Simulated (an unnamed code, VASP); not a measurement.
One calculation of SnO, two programs

```
CELL_PARAMETERS angstrom
3.31373 0.00000 0.00000
0.00000 5.70661 0.00000
0.00000 0.00000 3.89841
ATOMIC_POSITIONS crystal
Sn 0.00000 0.23366 0.52622
Sn 0.50000 0.76634 0.02622
O 0.00000 0.88535 0.72378
O 0.50000 0.11465 0.22378
```

Alike in both runs: functional PBEsol; k mesh 6 × 4 × 6; no spin polarisation.

The unnamed code relaxed the structure, and its values are those at the end. VASP's run is a single point on that final structure, the one shown.

```csv
,VASP,unnamed code
version,VASP 6.6.1,unnamed code
potentials or method,"VASP PAW PBE potentials, release 64 (Sn_d, O_h), cutoff 1340 eV","plane waves, PAW"
occupations,"gaussian, width 0.01 eV",fixed
valence electrons in the cell,40,40
```

VASP gave:

```
pressure (GPa)                     : 0.2
rms of the force components (eV/Å) : 0.031
```

Q: Estimate the unnamed code's values.

A: Pressure (GPa): 0.0; rms of the force components (eV/Å): 0.001.

VASP's potentials were made for PBE, not for PBEsol.
